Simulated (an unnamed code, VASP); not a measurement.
**One calculation of WSe2, two programs**

```
Se W
1.0
     3.27115    0.00000    0.00000
    -1.63558    2.83290    0.00000
     0.00000    0.00000   44.78918
Se W
10 5
Direct
  0.33333 0.66667 0.16745
  0.33333 0.66667 0.24220
  0.66667 0.33333 0.31504
  0.66667 0.33333 0.38979
  0.33333 0.66667 0.46263
  0.33333 0.66667 0.53737
  0.66667 0.33333 0.61021
  0.66667 0.33333 0.68496
  0.33333 0.66667 0.75780
  0.33333 0.66667 0.83255
  0.66667 0.33333 0.20482
  0.33333 0.66667 0.35241
  0.66667 0.33333 0.50000
  0.33333 0.66667 0.64759
  0.66667 0.33333 0.79518
```

Alike in both runs: task relaxation of the atoms; functional PBEsol; k mesh 9 × 9 × 1; occupations gaussian, width 0.05 eV; no spin polarisation.

```csv
,VASP,unnamed code
version,VASP 6.6.1,unnamed code
potentials or method,"VASP PAW PBE potentials, release 64 (Se, W_sv)","scalar-relativistic, plane waves, PAW"
plane-wave cutoff (eV),520,420
valence electrons in the cell,130,230
```

```csv
,VASP,unnamed code,unnamed code less VASP
"gap on the k mesh at the Fermi level, each at its own relaxed structure (eV)",1.22,1.22,+0.007
```

VASP's potentials were made for PBE, not for PBEsol. VASP's potentials hold 130 valence electrons a cell and the unnamed code's 230, so a difference there can come from the potentials and not from the codes.

Spin-orbit coupling is off throughout.

How long it took:

|  | VASP | unnamed code |
| --- | --- | --- |
| wall time | not given | 56 s |
| run on | 4 cores (one MPI rank each) | 2 threads |
| processor | Intel Xeon Platinum 8488C (Sapphire Rapids) | Intel Xeon 6975P-C (Granite Rapids) |
| launch command | `mpirun -np 4 vasp_std > vasp.out` | `dft run input.yaml --threads 2 --pin off --max-ram 5120MiB --backend cpu --events-out ev --progress --plain --runs-dir out` |

Each time is that of a single run on a host shared with other jobs, which can slow it. The unnamed code's time covers its whole relaxation, of 3 steps. The unnamed code was a development build.
